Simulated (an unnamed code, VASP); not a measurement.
# BaLiF3 in VASP and in the unnamed code

Contents of POSCAR:

```
BaLiF3
1.0
    4.0153854901      0.0000000000      0.0000000000
    0.0000000000      4.0153854901      0.0000000000
    0.0000000000      0.0000000000      3.8624375276
Ba Li F
1 1 3
Direct
    0.0000000000      0.0000000000      0.0000000000
    0.5000000000      0.5000000000      0.5000000000
    0.0000000000      0.5000000000      0.5000000000
    0.5000000000      0.5000000000      0.0000000000
    0.5000000000      0.0000000000      0.5000000000
```

INCAR.step1

```
ALGO = Normal
EDIFF = 1E-5
ENCUT = 1100
GGA = PE
GGA_COMPAT = False
ISMEAR = 0
LASPH = True
LCHARG = False
LREAL = False
LWAVE = True
NBANDS = 25
NELM = 120
PREC = Accurate
SIGMA = 0.1
```

The input INCAR.step2:

```
ALGO = Normal
EDIFF = 1E-6
ENCUT = 1100
GGA_COMPAT = False
ISIF = 2
ISMEAR = 0
ISTART = 1
LASPH = True
LCHARG = False
LMIXTAU = True
LREAL = False
LWAVE = False
METAGGA = R2SCAN
NBANDS = 25
NELM = 120
PREC = Accurate
SIGMA = 0.1
```

KPOINTS

```
k-points
0
Gamma
  6 6 6
```

Input for the unnamed code:

```yaml
crystal:
  lattice:
    - [4.0153854901, 0.0, 0.0]
    - [0.0, 4.0153854901, 0.0]
    - [0.0, 0.0, 3.8624375276]
  atoms:
    - { symbol: Ba, position: [0.0, 0.0, 0.0] }
    - { symbol: Li, position: [0.5, 0.5, 0.5] }
    - { symbol: F, position: [0.0, 0.5, 0.5] }
    - { symbol: F, position: [0.5, 0.5, 0.0] }
    - { symbol: F, position: [0.5, 0.0, 0.5] }
basis:
  ecutwfc: "600 eV"
kpoints:
  mp_grid: { grid: [6, 6, 6] }
hamiltonian:
  xc: r2scan
scf:
  occupations: { method: gaussian, width: 0.1 }
output:
  forces: true
  eigenvalues: true
  stress: true
```

Alike in both runs: task single point; functional r2SCAN; k mesh 6 × 6 × 6; occupations gaussian, width 0.1 eV; no spin polarisation.

|  | VASP | unnamed code |
| --- | --- | --- |
| version | VASP 6.6.1 | unnamed code |
| potentials or method | VASP PAW PBE potentials, release 64 (Ba_sv, Li_sv, F) | scalar-relativistic, plane waves, PAW |
| plane-wave cutoff (eV) | 1100 | 600 |
| valence electrons in the cell | 34 | 34 |

VASP gave:

```
gap on the k mesh at the Fermi level (eV)                     : 7.13
pressure (GPa)                                                : 2.1
traceless stress, the component that is largest in VASP (GPa) : 2.56
```

Question: Which values does the unnamed code return?

Answer: gap on the k mesh at the Fermi level (eV): 7.20; pressure (GPa): 1.2; traceless stress, the component that is largest in VASP (GPa): 2.42.

VASP's potentials were made for PBE, not for r2SCAN.

Neither program's run includes spin-orbit coupling.

Cost of the runs:

|  | VASP | unnamed code |
| --- | --- | --- |
| wall time | not given | 11 s |
| run on | 1 core | 1 thread |
| processor | Intel Xeon Platinum 8259CL (Skylake/Cascade Lake) | Arm Neoverse V2 |
| launch command | `mpirun -np 1 vasp_std > vasp.out` | `dft run input.yaml --threads 1 --pin off --max-ram 2560MiB --backend cpu --events-out ev --progress --plain --runs-dir out` |

Each run was timed once on a host shared with other jobs, which can slow it. A time includes anything else that the run computed. The unnamed code was a development build. These times show the scale of the cost.
